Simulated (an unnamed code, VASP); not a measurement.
## Two plane-wave programs on Ag

```
CELL_PARAMETERS angstrom
2.88620 0.00000 0.00000
-1.44310 2.49952 0.00000
0.00000 0.00000 10.00000
ATOMIC_POSITIONS crystal
Ag 0.33333 0.66667 0.25000
Ag 0.66667 0.33333 0.75000
Ag 0.00000 0.00000 0.00000
Ag 0.00000 0.00000 0.50000
```

Alike in both runs: task relaxation of cell and atoms; functional LDA; k mesh 13 × 13 × 3; occupations fermi-dirac, width 0.1 eV; no spin polarisation.

```csv
,VASP,unnamed code
version,VASP 6.6.1,unnamed code
potentials or method,"VASP PAW LDA potentials, release 64 (Ag)","plane waves (420 eV) with PAW, scalar-relativistic"
plane-wave cutoff (eV),600,420
valence electrons in the cell,44,76
```

|  | VASP | unnamed code | unnamed code less VASP |
| --- | --- | --- | --- |
| relaxed volume (Å³/atom) | 16.03 | 16.01 | -0.025 |
| relaxed length of the cell vector where the two differ most in proportion (Å) | 9.327 | 9.318 | -0.0092 |

The unnamed code warns that its potentials were made for another functional, while VASP's fit it. LDA's correlation is that of Perdew and Zunger in VASP and of Perdew and Wang (1992) in the unnamed code. VASP's potentials hold 44 valence electrons a cell and the unnamed code's 76, so a difference there can come from the potentials and not from the codes.
